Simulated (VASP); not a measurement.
# Li (Im-3m) in VASP: single point with LDA

Aim: the single point of Li with LDA.

Program: VASP 6.6.1. These are calculated values, not measurements. Logs are shortened: lines on timing, memory, paths and dates and some standing lists are left out, and cuts for length are marked.

**1. The cell of the first run**

It takes space group Im-3m (No. 229, cubic). Conventional cell: a = 2.527 Å, b = 2.527 Å, c = 2.527 Å, α = 90.00°, β = 90.00°, γ = 90.00°. Within 2.9 Å of Li (site symmetry m-3m) lie 14 Li at 2.19 to 2.53 Å.

**2. Single point, LDA**

INCAR reads:

```
ALGO     = Normal         # electronic algorithm
EDIFF    = 1E-6           # SCF threshold, eV
ENCUT    = 750            # plane-wave cutoff, eV
GGA      = CA             # functional
GGA_COMPAT= F            
ISIF     = 2              # what is computed and relaxed
ISMEAR   = -1             # smearing method
LASPH    = T              # aspherical terms in the spheres
LCHARG   = F              # write CHGCAR
LREAL    = F              # projectors in reciprocal space
LWAVE    = F              # write WAVECAR
NBANDS   = 8              # bands
NELM     = 120            # most SCF steps
PREC     = Accurate       # precision mode
SIGMA    = 0.1            # smearing width, eV
```

KPOINTS reads:

```
k-points
0
Gamma
  21 21 21
```

POSCAR reads:

```
Li
1.0
   -1.2635382691      1.2635382691      1.2635382691
    1.2635382691     -1.2635382691      1.2635382691
    1.2635382691      1.2635382691     -1.2635382691
Li
1
Direct
    0.0000000000      0.0000000000      0.0000000000
```

Potentials or basis: VASP PAW LDA potentials, release 64 (Li_sv).

Run with:

```sh
$ cat potpaw_LDA.64/Li_sv/POTCAR > POTCAR
$ mpirun -np 1 vasp_std > vasp.out
```

OUTCAR:

```text
EDIFF = 1E-6
   ENCUT = 750
   GGA = CA
   ISIF = 2
   ISMEAR = -1
   LASPH = T
   LREAL = F
   NELM = 120
   PREC = Accurate

 ion  position               nearest neighbor table
   1  0.000  0.000  0.000-

  LATTYP: Found a body centered cubic cell.
 ALAT       =     2.5270765382

  Lattice vectors:

 A1 = (  -1.2635382691,   1.2635382691,   1.2635382691)
 A2 = (   1.2635382691,  -1.2635382691,   1.2635382691)
 A3 = (   1.2635382691,   1.2635382691,  -1.2635382691)

Analysis of symmetry for initial positions (statically):
=====================================================================
 Subroutine PRICEL returns:
 Original cell was already a primitive cell.

 Routine SETGRP: Setting up the symmetry group for a
 body centered cubic supercell.

 Subroutine GETGRP returns: Found 48 space group operations
 (whereof 48 operations were pure point group operations)
 out of a pool of 48 trial point group operations.

The static configuration has the point symmetry O_h .

Analysis of symmetry for dynamics (positions and initial velocities):
=====================================================================
 Subroutine PRICEL returns:
 Original cell was already a primitive cell.

 Routine SETGRP: Setting up the symmetry group for a
 body centered cubic supercell.

 Subroutine GETGRP returns: Found 48 space group operations
 (whereof 48 operations were pure point group operations)
 out of a pool of 48 trial point group operations.

The dynamic configuration has the point symmetry O_h .

 Subroutine INISYM returns: Found 48 space group operations
 (whereof 48 operations are pure point group operations),
 and found     1 'primitive' translations

----------------------------------------------------------------------------------------

                                     Primitive cell

  volume of cell :       8.0691

  direct lattice vectors                    reciprocal lattice vectors
    -1.263538269  1.263538269  1.263538269     0.000000000  0.395714172  0.395714172
     1.263538269 -1.263538269  1.263538269     0.395714172  0.000000000  0.395714172
     1.263538269  1.263538269 -1.263538269     0.395714172  0.395714172  0.000000000

  length of vectors
     2.188512479  2.188512479  2.188512479     0.559624349  0.559624349  0.559624349

  position of ions in fractional coordinates (direct lattice)
     0.000000000  0.000000000  0.000000000

  ion indices of the primitive-cell ions
   primitive index   ion index
                 1           1

----------------------------------------------------------------------------------------

 KPOINTS: k-points

Automatic generation of k-mesh.
 Grid dimensions read from file:
 generate k-points for:   21   21   21

 Generating k-lattice:

  Cartesian coordinates                     Fractional coordinates (reciprocal lattice)
     0.000000000  0.018843532  0.018843532     0.047619048  0.000000000  0.000000000
     0.018843532  0.000000000  0.018843532     0.000000000  0.047619048  0.000000000
     0.018843532  0.018843532  0.000000000     0.000000000  0.000000000  0.047619048

  Length of vectors
     0.026648779  0.026648779  0.026648779

  Shift w.r.t. Gamma in fractional coordinates (k-lattice)
     0.000000000  0.000000000  0.000000000

 Subroutine IBZKPT returns following result:
 ===========================================

 Found    286 irreducible k-points:

 Following reciprocal coordinates:
            Coordinates               Weight
  0.000000  0.000000  0.000000      1.000000
  0.047619  0.000000  0.000000     12.000000
  0.095238  0.000000  0.000000     12.000000
  0.142857  0.000000  0.000000     12.000000
  0.190476  0.000000  0.000000     12.000000
  0.238095  0.000000  0.000000     12.000000
[... 16 lines left out ...]
  0.142857  0.095238 -0.000000     48.000000
  0.190476  0.095238  0.000000     48.000000
 [... further k-points ...]
   k-points           NKPTS =    286   k-points in BZ     NKDIM =    286   number of bands    NBANDS=      8
   number of dos      NEDOS =    301   number of ions     NIONS =      1
   total plane-waves  NPLWV =   8000
   dimension x,y,z NGX =    20 NGY =   20 NGZ =   20
   dimension x,y,z NGXF=    40 NGYF=   40 NGZF=   40
   ions per type =               1
   NGX,Y,Z   is equivalent  to a cutoff of  15.19, 15.19, 15.19 a.u.
   NGXF,Y,Z  is equivalent  to a cutoff of  30.39, 30.39, 30.39 a.u.
 SYSTEM =  unknown system
   PREC   = accura    normal or accurate (medium, high low for compatibility)
   ISTART =      0    job   : 0-new  1-cont  2-samecut
   ICHARG =      2    charge: 1-file 2-atom 10-const
   ISPIN  =      1    spin polarized calculation?
   LNONCOLLINEAR =      F non collinear calculations
   LSORBIT =      F    spin-orbit coupling
   LASPH  =      T    aspherical Exc in radial PAW
   ENCUT  =  750.0 eV  55.12 Ry    7.42 a.u.   4.89  4.89  4.89*2*pi/ulx,y,z
   NELM   =    120;   NELMIN=  2; NELMDL= -5     # of ELM steps
   EDIFF  = 0.1E-05   stopping-criterion for ELM
   LREAL  =      F    real-space projection
   EDIFFG = 0.1E-04   stopping-criterion for IOM
   NSW    =      0    number of steps for IOM
   IBRION =     -1    ionic relax: 0-MD 1-quasi-New 2-CG
   NFREE  =      0    steps in history (QN), initial steepest desc. (CG)
   ISIF   =      2    stress and relaxation
   ISYM   =      2    0-nonsym 1-usesym 2-fastsym
   POTIM  = 0.5000    time-step for ionic-motion
   TEBEG  =    0.0;   TEEND  =   0.0 temperature during run
   PSTRESS=    0.0 pullay stress
   NELECT =       3.0000    total number of electrons
   NUPDOWN=      -1.0000    fix difference up-down
   EMIN   =  10.00;   EMAX   =-10.00  energy-range for DOS
   EFERMI =   0.00;   METHOD = LEGACY
   ISMEAR =    -1;   SIGMA  =   0.10  broadening in eV -4-tet -1-fermi 0-gaus
   EFERMI_NEDOS =   21; number of points for ismear=-14 and -15
   IALGO  =     38    algorithm
   IMIX   =      4    mixing-type and parameters
     AMIX     =   0.40;   BMIX     =  1.00
     AMIX_MAG =   1.60;   BMIX_MAG =  1.00
  volume/ion in A,a.u.               =       8.07        54.45
  Fermi-wavevector in a.u.,A,eV,Ry     =   1.177173  2.224534 18.854077  1.385736
  Thomas-Fermi vector in A             =   2.313524
   LORBIT       =      0    0 simple, 1 ext, 2 COOP (PROOUT), +10 PAW based schemes
   GGA     = CA    functional components
   LHFCALC =     F    Hartree Fock is set to
   AEXX    =    0.0000 exact exchange contribution
   IVDW    =     0    specifies the selected vdW correction
   LEPSILON=     F    determine dielectric tensor
   LRPA    =     F    only Hartree local field effects (RPA)
 non-spin polarized calculation
  energy-cutoff  :      750.00
  volume of cell :        8.07
 maximum number of plane-waves:       394
   NGX =  9   NGY =  9   NGZ =  9

 number of electron       2.9999997 magnetization

 Free energy of the ion-electron system (eV)
  ---------------------------------------------------
  ext. energy  EPLUGINS =         0.00000000
  ---------------------------------------------------
  free energy    TOTEN  =        -1.07140533 eV

  energy without entropy =       -1.05694250  energy(sigma->0) =       -1.06417392

 E-fermi :   4.5559     XC(G=0):  -9.9313

 val. band max:        4.5365851144   @ k =  -0.3333   0.4762   0.0476
 cond. band min:       4.5735601913   @ k =   0.4286   0.0952   0.0000
 fundamental gap:      0.0369750769
 Fermi energy:         4.5559138018

 k-point     1 :       0.0000    0.0000    0.0000
  band No.  band energies     occupation
      1     -40.3656      2.00000
      2       0.7882      2.00000
      3      31.9597      0.00000
      4      31.9597      0.00000
      5      31.9597      0.00000
      6      39.5819      0.00000
      7      39.5819      0.00000
      8      39.5819      0.00000

 k-point     2 :       0.0476    0.0000    0.0000
  band No.  band energies     occupation
      1     -40.3547      2.00000
      2       0.8240      2.00000
      3      31.3912      0.00000
      4      31.4615      0.00000
      5      31.7848      0.00000
      6      38.0512      0.00000
      7      38.2899      0.00000
      8      40.1256      0.00000

 k-point     3 :       0.0952    0.0000    0.0000
  band No.  band energies     occupation
      1     -40.3230      2.00000
      2       0.9360      2.00000
      3      29.6261      0.00000
      4      30.3282      0.00000
      5      31.2786      0.00000
      6      36.4294      0.00000
      7      36.4894      0.00000
      8      39.4077      0.00000

 k-point     4 :       0.1429    0.0000    0.0000
  band No.  band energies     occupation
      1     -40.2732      2.00000
      2       1.1284      2.00000
      3      27.0487      0.00000
      4      29.0231      0.00000
      5      30.5191      0.00000
      6      34.8237      0.00000
      7      35.7766      0.00000
      8      39.2294      0.00000

 k-point     5 :       0.1905    0.0000    0.0000
  band No.  band energies     occupation
      1     -40.2096      2.00000
      2       1.4066      2.00000
      3      24.2560      0.00000
      4      27.7602      0.00000
      5      29.6346      0.00000
      6      33.3501      0.00000
      7      35.6669      0.00000
      8      39.5112      0.00000
[... 177 lines left out ...]
 k-point    22 :       0.0952    0.0952    0.0000
  band No.  band energies     occupation
      1     -40.2450      2.00000
      2       1.2481      2.00000
      3      26.4699      0.00000
      4      27.5905      0.00000
      5      29.3353      0.00000
      6      35.3215      0.00000
      7      36.0111      0.00000
      8      39.4265      0.00000

 k-point    23 :       0.1429    0.0952   -0.0000
  band No.  band energies     occupation
      1     -40.1842      2.00000
      2       1.5353      2.00000
      3      23.9207      0.00000
      4      26.2668      0.00000
      5      28.2867      0.00000
      6      35.1608      0.00000
      7      35.7285      0.00000
      8      39.8733      0.00000

 k-point    24 :       0.1905    0.0952    0.0000
  band No.  band energies     occupation
      1     -40.1155      2.00000
      2       1.9190      2.00000
      3      21.2848      0.00000
      4      25.1671      0.00000
      5      27.3147      0.00000
      6      35.0566      0.00000
      7      35.3537      0.00000
      8      40.6979      0.00000

 [... further k-points ...]

------------------------ aborting loop because EDIFF is reached ----------------------------------------

  FORCE on cell =-STRESS in cart. coord.  units (eV):
  Direction    XX          YY          ZZ          XY          YZ          ZX
  --------------------------------------------------------------------------------------
  -------------------------------------------------------------------------------------
  Total        2.7349458      2.7349458      2.7349458     -0.0000000     -0.0000000     -0.0000000
  in kB      543.0428779    543.0428779    543.0428779     -0.0000000     -0.0000000     -0.0000000
  external PRESSURE =     543.0428779 kB  Pullay stress =       0.0000000 kB

 VOLUME and BASIS-vectors are now :
 -----------------------------------------------------------------------------
  energy-cutoff  :      750.00
  volume of cell :        8.07
      direct lattice vectors                 reciprocal lattice vectors
    -1.263538269  1.263538269  1.263538269     0.000000000  0.395714172  0.395714172
     1.263538269 -1.263538269  1.263538269     0.395714172  0.000000000  0.395714172
     1.263538269  1.263538269 -1.263538269     0.395714172  0.395714172  0.000000000

 POSITION                                       TOTAL-FORCE (eV/Angst)
 -----------------------------------------------------------------------------------
      0.00000      0.00000      0.00000        -0.000000      0.000000     -0.000000
 -----------------------------------------------------------------------------------
    total drift:                                0.000000     -0.000000      0.000000

  FREE ENERGIE OF THE ION-ELECTRON SYSTEM (eV)
  ---------------------------------------------------
  free  energy   TOTEN  =        -1.0714053338 eV

  energy  without entropy=       -1.0569424967  energy(sigma->0) =       -1.06417392
```

Wall time 10 s (1 thread of Intel Xeon 8481C, shared host); peak memory 0.13 GiB.

What came out:

- Free energy: -1.0714 eV
- Pressure: 54.3 GPa
- Band gap on the k mesh: zero (an odd number of electrons rules out a gap without spin polarisation)

Levels at points of the mesh, in eV from the Fermi level:
| k point | band 1 | band 2 | band 3 | band 4 | band 5 |
| --- | --- | --- | --- | --- | --- |
| (0.00, 0.00, 0.00) | -44.92 | -3.77 | 27.40 | 27.40 | 27.40 |

Caveat: the cell stands under pressure.

The gap in the log of VASP goes by the Fermi energy; the results here count the filled bands.